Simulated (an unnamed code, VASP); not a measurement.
**C in VASP and in the unnamed code**

File INCAR:

```
SYSTEM = C
PREC = Accurate
ENCUT = 520
EDIFF = 1E-6
ISMEAR = 0
SIGMA = 0.03
LREAL = .False.
LASPH = .True.
NELM = 100
ALGO = Normal
ISIF = 2
LWAVE = .False.
LCHARG = .False.
GGA = PE
IVDW = 12
NBANDS = 16
```

File KPOINTS:

```
regular mesh
0
Gamma
  14 10 8
  0 0 0
```

Contents of POSCAR:

```
C
1.0
   -1.2327815062      2.1341012746      0.0000000000
   -1.2327815062      0.0000000000     -3.3978816559
   -3.6983445185     -2.1341012746      0.0000000000
C
4
Direct
    0.2424477577      0.0307249518      0.9089892300
    0.7576420421     -0.0307249518      0.4243141700
    0.2548662443     -0.0198947020      0.5883180320
    0.7450439559      0.0198947020      0.0783785680
```

Input for the unnamed code:

```yaml
crystal:
  lattice:
    - [-1.2327815062, 2.1341012746, 0.0]
    - [-1.2327815062, 0.0, -3.3978816559]
    - [-3.6983445185, -2.1341012746, 0.0]
  atoms:
    - { symbol: C, position: [0.2424477577, 0.0307249518, 0.90898923] }
    - { symbol: C, position: [0.7576420421, -0.0307249518, 0.42431417] }
    - { symbol: C, position: [0.2548662443, -0.019894702, 0.588318032] }
    - { symbol: C, position: [0.7450439559, 0.019894702, 0.078378568] }
basis:
  ecutwfc: 520.0
kpoints:
  mp_grid: { grid: [14, 10, 8] }
hamiltonian:
  xc: pbe
  pseudopotentials: { kind: paw, paw: { folder: soft_1 } }
  dispersion: d3bj
scf:
  occupations: { method: gaussian, width: 0.03 }
output:
  forces: true
  stress: true
  eigenvalues: true
```

Change from the starting cell: mode 4 frozen in at -0.086 Å and mode 6 at -0.018 Å (largest displacements).

Alike in both runs: task single point; functional PBE; dispersion D3(BJ); k mesh 14 × 10 × 8; occupations gaussian, width 0.03 eV; no spin polarisation.

|  | VASP | unnamed code |
| --- | --- | --- |
| version | VASP 6.6.1 | unnamed code |
| potentials or method | VASP PAW PBE potentials, release 64 (C) | scalar-relativistic, plane waves, PAW |
| plane-wave cutoff (eV) | 520 | 520 |
| valence electrons in the cell | 16 | 16 |

```csv
,VASP,unnamed code,unnamed code less VASP
gap on the k mesh at the Fermi level (eV),0.31,0.31,+0.001
least direct gap on the mesh (eV),0.44,0.44,0.000
pressure (GPa),-1.0,-1.4,-0.44
"traceless stress, the component that is largest in VASP (GPa)",-1.87,-1.86,+0.013
rms of the force components (eV/Å),0.554,0.557,+0.0027
```

Atom by atom the forces differ by 0.003 eV/Å (rms over components).

How long it took:

|  | VASP | unnamed code |
| --- | --- | --- |
| wall time | not given | 9.4 s |
| run on | 1 core | 4 threads |
| processor | Intel Xeon 6975P-C (Granite Rapids) | Arm Neoverse V2 |
| launch command | `mpirun -np 1 vasp_std > vasp.out` | `dft run input.yaml --threads 4 --pin off --max-ram 8192MiB --backend cpu --events-out ev --progress --plain --runs-dir out` |

Each run was timed once on a host shared with other jobs, which can slow it. A time includes anything else that the run computed. The unnamed code was a development build. These times show the scale of the cost.
